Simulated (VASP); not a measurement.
# ZrS2 in VASP: single point with PBE+D3(BJ)

Aim: the single point of ZrS2 with PBE+D3(BJ).

Program: VASP 6.6.1. These are calculated values, not measurements. Logs are shortened: lines on timing, memory, paths and dates and some standing lists are left out, and cuts for length are marked.

## (1) The cell of the first run

The cell holds a slab with vacuum, 3 atoms: a = 3.652 Å, b = 3.652 Å, c = 20.916 Å, α = 90.00°, β = 90.00°, γ = 120.00°.

## (2) Single point, PBE+D3(BJ)

INCAR reads:

```
PREC = Accurate
ENCUT = 400
EDIFF = 1E-6
ISMEAR = 0
SIGMA = 0.05
LREAL = F
LASPH = T
NELM = 120
ALGO = Normal
ISIF = 2
LWAVE = F
LCHARG = F
LDIPOL = T
IDIPOL = 3
DIPOL = 0.5 0.5 0.500
GGA = PE
IVDW = 12
NBANDS = 19
GGA_COMPAT = F
NELMDL = -8
```

KPOINTS reads:

```
Automatic mesh
0
Gamma
  12 12 1
```

POSCAR reads:

```
ZrS2
1.0
    3.6517563084      0.0000000000      0.0000000000
   -1.8258781542      3.1625137315      0.0000000000
    0.0000000000      0.0000000000     20.9156397977
S Zr
2 1
Direct
    0.6666666667      0.3333333333      0.4304109791
    0.3333333333      0.6666666667      0.5695888734
    0.0000000000      0.0000000000      0.5000001474
```

Potentials or basis: VASP PAW PBE potentials, release 64 (S, Zr_sv).

Run with:

```bash
cat potpaw_PBE.64/S/POTCAR potpaw_PBE.64/Zr_sv/POTCAR > POTCAR
mpirun -np 1 vasp_std > vasp.out
```

OUTCAR:

```text
PREC = Accurate
   ENCUT = 400
   EDIFF = 1E-6
   ISMEAR = 0
   LREAL = F
   LASPH = T
   NELM = 120
   ISIF = 2
   GGA = PE
   IVDW = 12
   NELMDL = -8
 IVDW          = 12

 ion  position               nearest neighbor table
   1  0.667  0.333  0.430-   3 2.56   3 2.56   3 2.56
   2  0.333  0.667  0.570-   3 2.56   3 2.56   3 2.56
   3  0.000  0.000  0.500-   2 2.56   2 2.56   2 2.56   1 2.56   1 2.56   1 2.56

  LATTYP: Found a hexagonal cell.
 ALAT       =     3.6517563084
 C/A-ratio  =     5.7275562856

  Lattice vectors:

 A1 = (   3.6517563084,   0.0000000000,   0.0000000000)
 A2 = (  -1.8258781542,   3.1625137315,   0.0000000000)
 A3 = (   0.0000000000,   0.0000000000,  20.9156397977)

Analysis of symmetry for initial positions (statically):
=====================================================================
 Subroutine PRICEL returns:
 Original cell was already a primitive cell.

 Routine SETGRP: Setting up the symmetry group for a
 hexagonal supercell.

 Subroutine GETGRP returns: Found 12 space group operations
 (whereof 12 operations were pure point group operations)
 out of a pool of 24 trial point group operations.

The static configuration has the point symmetry D_3d.

Analysis of symmetry for dynamics (positions and initial velocities):
=====================================================================
 Subroutine PRICEL returns:
 Original cell was already a primitive cell.

 Routine SETGRP: Setting up the symmetry group for a
 hexagonal supercell.

 Subroutine GETGRP returns: Found 12 space group operations
 (whereof 12 operations were pure point group operations)
 out of a pool of 24 trial point group operations.

The dynamic configuration has the point symmetry D_3d.

 Subroutine INISYM returns: Found 12 space group operations
 (whereof 12 operations are pure point group operations),
 and found     1 'primitive' translations

----------------------------------------------------------------------------------------

                                     Primitive cell

  volume of cell :     241.5491

  direct lattice vectors                    reciprocal lattice vectors
     3.651756308  0.000000000  0.000000000     0.273840836  0.158102080  0.000000000
    -1.825878154  3.162513731  0.000000000     0.000000000  0.316204161  0.000000000
     0.000000000  0.000000000 20.915639798     0.000000000  0.000000000  0.047811112

  length of vectors
     3.651756308  3.651756308 20.915639798     0.316204161  0.316204161  0.047811112

  position of ions in fractional coordinates (direct lattice)
     0.666666667  0.333333333  0.430410979
     0.333333333  0.666666667  0.569588873
     0.000000000  0.000000000  0.500000147

  ion indices of the primitive-cell ions
   primitive index   ion index
                 1           1
                 2           2
                 3           3

----------------------------------------------------------------------------------------

 KPOINTS: Automatic mesh

Automatic generation of k-mesh.
 Grid dimensions read from file:
 generate k-points for:   12   12    1

 Generating k-lattice:

  Cartesian coordinates                     Fractional coordinates (reciprocal lattice)
     0.022820070  0.013175173  0.000000000     0.083333333  0.000000000  0.000000000
     0.000000000  0.026350347  0.000000000     0.000000000  0.083333333  0.000000000
     0.000000000  0.000000000  0.047811112     0.000000000  0.000000000  1.000000000

  Length of vectors
     0.026350347  0.026350347  0.047811112

  Shift w.r.t. Gamma in fractional coordinates (k-lattice)
     0.000000000  0.000000000  0.000000000

 Subroutine IBZKPT returns following result:
 ===========================================

 Found     19 irreducible k-points:

 Following reciprocal coordinates:
            Coordinates               Weight
  0.000000  0.000000  0.000000      1.000000
  0.083333  0.000000  0.000000      6.000000
  0.166667  0.000000  0.000000      6.000000
  0.250000 -0.000000  0.000000      6.000000
  0.333333  0.000000  0.000000      6.000000
  0.416667 -0.000000  0.000000      6.000000
[... 11 lines left out ...]
  0.333333  0.250000  0.000000     12.000000
  0.333333  0.333333  0.000000      2.000000
   k-points           NKPTS =     19   k-points in BZ     NKDIM =     19   number of bands    NBANDS=     19
   number of dos      NEDOS =    301   number of ions     NIONS =      3
   total plane-waves  NPLWV =  80640
   dimension x,y,z NGX =    24 NGY =   24 NGZ =  140
   dimension x,y,z NGXF=    48 NGYF=   48 NGZF=  280
   ions per type =               2   1
   NGX,Y,Z   is equivalent  to a cutoff of  10.93, 10.93, 11.13 a.u.
   NGXF,Y,Z  is equivalent  to a cutoff of  21.85, 21.85, 22.26 a.u.
 SYSTEM =  unknown system
   PREC   = accura    normal or accurate (medium, high low for compatibility)
   ISTART =      0    job   : 0-new  1-cont  2-samecut
   ICHARG =      2    charge: 1-file 2-atom 10-const
   ISPIN  =      1    spin polarized calculation?
   LNONCOLLINEAR =      F non collinear calculations
   LSORBIT =      F    spin-orbit coupling
   LASPH  =      T    aspherical Exc in radial PAW
   ENCUT  =  400.0 eV  29.40 Ry    5.42 a.u.   5.96  5.96 34.11*2*pi/ulx,y,z
   NELM   =    120;   NELMIN=  2; NELMDL= -8     # of ELM steps
   EDIFF  = 0.1E-05   stopping-criterion for ELM
   LREAL  =      F    real-space projection
   EDIFFG = 0.1E-04   stopping-criterion for IOM
   NSW    =      0    number of steps for IOM
   IBRION =     -1    ionic relax: 0-MD 1-quasi-New 2-CG
   NFREE  =      0    steps in history (QN), initial steepest desc. (CG)
   ISIF   =      2    stress and relaxation
   ISYM   =      2    0-nonsym 1-usesym 2-fastsym
   POTIM  = 0.5000    time-step for ionic-motion
   TEBEG  =    0.0;   TEEND  =   0.0 temperature during run
   PSTRESS=    0.0 pullay stress
   NELECT =      24.0000    total number of electrons
   NUPDOWN=      -1.0000    fix difference up-down
   EMIN   =  10.00;   EMAX   =-10.00  energy-range for DOS
   EFERMI =   0.00;   METHOD = LEGACY
   ISMEAR =     0;   SIGMA  =   0.05  broadening in eV -4-tet -1-fermi 0-gaus
   EFERMI_NEDOS =   21; number of points for ismear=-14 and -15
   IALGO  =     38    algorithm
   IMIX   =      4    mixing-type and parameters
     AMIX     =   0.40;   BMIX     =  1.00
     AMIX_MAG =   1.60;   BMIX_MAG =  1.00
  volume/ion in A,a.u.               =      80.52       543.35
  Fermi-wavevector in a.u.,A,eV,Ry     =   0.758246  1.432877  7.822493  0.574937
  Thomas-Fermi vector in A             =   1.856774
   LORBIT       =      0    0 simple, 1 ext, 2 COOP (PROOUT), +10 PAW based schemes
   GGA     = PE    functional components
   LHFCALC =     F    Hartree Fock is set to
   AEXX    =    0.0000 exact exchange contribution
   IVDW    =    12    specifies the selected vdW correction
   LEPSILON=     F    determine dielectric tensor
   LRPA    =     F    only Hartree local field effects (RPA)
 non-spin polarized calculation
 Gauss-broadening in eV      SIGMA  =   0.05
  energy-cutoff  :      400.00
  volume of cell :      241.55
 maximum number of plane-waves:      4434
 NGX is ok and might be reduce to    24
   NGX = 11   NGY = 11   NGZ = 69

 dipolmoment           0.000000      0.000000      0.000000 electrons x Angstroem

 number of electron      24.0000003 magnetization

 dipolmoment           0.000000      0.000000     -0.000015 electrons x Angstroem

 Free energy of the ion-electron system (eV)
  ---------------------------------------------------
  ext. energy  EPLUGINS =         0.00000000
  ---------------------------------------------------
  free energy    TOTEN  =       -21.42719348 eV

  energy without entropy =      -21.42719348  energy(sigma->0) =      -21.42719348

 E-fermi :  -2.9913     XC(G=0):  -3.1551

 val. band max:       -3.3223223254   @ k =   0.0000   0.0000   0.0000
 cond. band min:      -2.2048146138   @ k =   0.5000  -0.0000   0.0000
 fundamental gap:      1.1175077116
 Fermi energy:        -2.9912801284

 k-point     1 :       0.0000    0.0000    0.0000
  band No.  band energies     occupation
      1     -52.1756      2.00000
      2     -30.2434      2.00000
      3     -30.0842      2.00000
      4     -30.0842      2.00000
      5     -15.7530      2.00000
      6     -14.6003      2.00000
[... 11 lines left out ...]
     18       2.2188      0.00000
     19       2.7065      0.00000

 k-point     2 :       0.0833    0.0000    0.0000
  band No.  band energies     occupation
      1     -52.1743      2.00000
      2     -30.2393      2.00000
      3     -30.1029      2.00000
      4     -30.0882      2.00000
      5     -15.6811      2.00000
      6     -14.6107      2.00000
[... 11 lines left out ...]
     18       2.4218      0.00000
     19       2.8563      0.00000

 k-point     3 :       0.1667    0.0000    0.0000
  band No.  band energies     occupation
      1     -52.1706      2.00000
      2     -30.2284      2.00000
      3     -30.1536      2.00000
      4     -30.0991      2.00000
      5     -15.4812      2.00000
      6     -14.6374      2.00000
[... 11 lines left out ...]
     18       2.8963      0.00000
     19       3.2315      0.00000

 k-point     4 :       0.2500   -0.0000    0.0000
  band No.  band energies     occupation
      1     -52.1656      2.00000
      2     -30.2250      2.00000
      3     -30.2103      2.00000
      4     -30.1140      2.00000
      5     -15.2062      2.00000
      6     -14.6611      2.00000
[... 297 lines left out ...]
     18       4.7454      0.00000
     19       4.8439      0.00000

 k-point    18 :       0.3333    0.2500    0.0000
  band No.  band energies     occupation
      1     -52.1537      2.00000
      2     -30.3056      2.00000
      3     -30.2261      2.00000
      4     -30.1769      2.00000
      5     -14.6733      2.00000
      6     -14.5188      2.00000
[... 11 lines left out ...]
     18       4.8814      0.00000
     19       5.1719      0.00000

 k-point    19 :       0.3333    0.3333    0.0000
  band No.  band energies     occupation
      1     -52.1530      2.00000
      2     -30.2714      2.00000
      3     -30.2714      2.00000
      4     -30.1751      2.00000
      5     -14.5766      2.00000
      6     -14.5763      2.00000
[... 11 lines left out ...]
     18       5.3056      0.00000
     19       5.7707      0.00000

------------------------ aborting loop because EDIFF is reached ----------------------------------------

 vacuum level on the upper side and lower side of the slab       (xc-potential included)        -0.164        -0.164

 Edisp (eV)   -0.73652

 E8    (eV) :    -0.3340

  FORCE on cell =-STRESS in cart. coord.  units (eV):
  Direction    XX          YY          ZZ          XY          YZ          ZX
  --------------------------------------------------------------------------------------
  -------------------------------------------------------------------------------------
  Total      -0.06662    -0.06662     0.03630     0.00000     0.00000    -0.00000
  in kB      -0.44186    -0.44186     0.24080     0.00000     0.00000    -0.00000
  external pressure =       -0.21 kB  Pullay stress =        0.00 kB

 VOLUME and BASIS-vectors are now :
 -----------------------------------------------------------------------------
  energy-cutoff  :      400.00
  volume of cell :      241.55
      direct lattice vectors                 reciprocal lattice vectors
     3.651756308  0.000000000  0.000000000     0.273840836  0.158102080  0.000000000
    -1.825878154  3.162513731  0.000000000     0.000000000  0.316204161  0.000000000
     0.000000000  0.000000000 20.915639798     0.000000000  0.000000000  0.047811112

 POSITION                                       TOTAL-FORCE (eV/Angst)
 -----------------------------------------------------------------------------------
      1.82588      1.05417      9.00232         0.000000      0.000000     -0.029001
     -0.00000      2.10834     11.91332        -0.000000     -0.000000      0.029001
      0.00000      0.00000     10.45782        -0.000000     -0.000000      0.000000
 -----------------------------------------------------------------------------------
    total drift:                                0.000000     -0.000000     -0.005725

  FREE ENERGIE OF THE ION-ELECTRON SYSTEM (eV)
  ---------------------------------------------------
  free  energy   TOTEN  =       -22.1637174547 eV

  energy  without entropy=      -22.1637174547  energy(sigma->0) =      -22.16371745

 vacuum level on the upper side and lower side of the slab         2.976         2.977
```

Wall time 2.5 min (1 thread of Intel Xeon (Emerald Rapids), shared host); peak memory 0.3 GiB.

What came out:

```
Free energy                : -22.1637 eV
Largest force              : 0.029 eV/Å
Band gap on the k mesh     : 1.12 eV (least direct gap 1.69 eV)
Dispersion energy per atom : -0.246 eV
```

Forces on the atoms (eV/Å):
```
S    0.000  0.000 -0.029
S    0.000  0.000  0.029
Zr   0.000  0.000  0.000
```
